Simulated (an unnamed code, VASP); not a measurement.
## Co in VASP and in the unnamed code

The input INCAR:

```
PREC = Accurate ; ENCUT = 520
EDIFF = 1E-7 ; ISMEAR = -1
SIGMA = 0.1 ; LREAL = False
LASPH = True ; NELM = 150
ALGO = Normal ; ISIF = 2
LWAVE = False ; LCHARG = False
ISPIN = 2 ; MAGMOM = 1.7 1.7 1.7 1.7 1.7 1.7
LORBIT = 11 ; LMAXMIX = 4
LDIPOL = True ; IDIPOL = 3
DIPOL = 0.5 0.5 0.500 ; GGA = PE
NBANDS = 40
```

KPOINTS

```
regular mesh
0
Gamma
  15 15 1
```

File POSCAR:

```
Co
1.0
    2.4930397979      0.0000000000      0.0000000000
   -1.2465198990      2.1590357976      0.0000000000
    0.0000000000      0.0000000000     26.0923000000
Co
6
Direct
    0.8333333330      0.1666666670      0.3066034076
    0.1666666670      0.8333333330      0.3839620446
    0.8333333330      0.1666666670      0.4613206815
    0.1666666670      0.8333333330      0.5386793185
    0.8333333330      0.1666666670      0.6160379554
    0.1666666670      0.8333333330      0.6933965924
```

Input for the unnamed code:

```yaml
crystal:
  lattice:
    - [2.4930397979, 0.0, 0.0]
    - [-1.246519899, 2.1590357976, 0.0]
    - [0.0, 0.0, 26.0923]
  atoms:
    - { symbol: Co, position: [0.833333333, 0.166666667, 0.3066034076], spin: 1.7 }
    - { symbol: Co, position: [0.166666667, 0.833333333, 0.3839620446], spin: 1.7 }
    - { symbol: Co, position: [0.833333333, 0.166666667, 0.4613206815], spin: 1.7 }
    - { symbol: Co, position: [0.166666667, 0.833333333, 0.5386793185], spin: 1.7 }
    - { symbol: Co, position: [0.833333333, 0.166666667, 0.6160379554], spin: 1.7 }
    - { symbol: Co, position: [0.166666667, 0.833333333, 0.6933965924], spin: 1.7 }
magnetization:
  spin_polarized: true
kpoints:
  mp_grid: { grid: [15, 15, 1] }
scf:
  occupations: { method: fermi_dirac, width: 0.1 }
hamiltonian:
  xc: pbe
  pseudopotentials: { kind: all_electron, lapw: { basis_error: 0.001 } }
output:
  forces: true
  stress: true
  eigenvalues: true
  populations: true
  dos: { projected: true, de: 0.2, e_range: [-14, 8] }
efield:
  axis: 3
  amplitude: 0
  dipole_correction: true
```

Alike in both runs: task single point; functional PBE; k mesh 15 × 15 × 1; occupations fermi-dirac, width 0.1 eV; collinear spin.

```csv
,VASP,unnamed code
version,VASP 6.6.1,unnamed code
potentials or method,"VASP PAW PBE potentials, release 64 (Co), cutoff 520 eV","all-electron LAPW, scalar-relativistic"
```

|  | VASP | unnamed code | unnamed code less VASP |
| --- | --- | --- | --- |
| rms of the force components (eV/Å) | 0.178 | 0.177 | -0.0017 |
| net moment per atom (μB) | 1.65 | 1.66 | +0.009 |
| size of the moment on the site where the two differ most (μB) | 1.75 | 1.79 | +0.046 |

Site moments also hang on the region over which each program counts them. Atom by atom the forces differ by 0.008 eV/Å (rms over components). The unnamed code ran all-electron here, and VASP with PAW potentials.

Run times:

- unnamed code: 253 s of wall time on 3 threads of an Arm Neoverse V1, started by `dft run input.yaml --threads 3 --pin off --max-ram 9216MiB --backend cpu --events-out ev --progress --plain --runs-dir out`.

Each time is that of a single run on a shared host, so it is rough. A time includes anything else that the run computed. The unnamed code was a development build. These times show the scale of the cost.
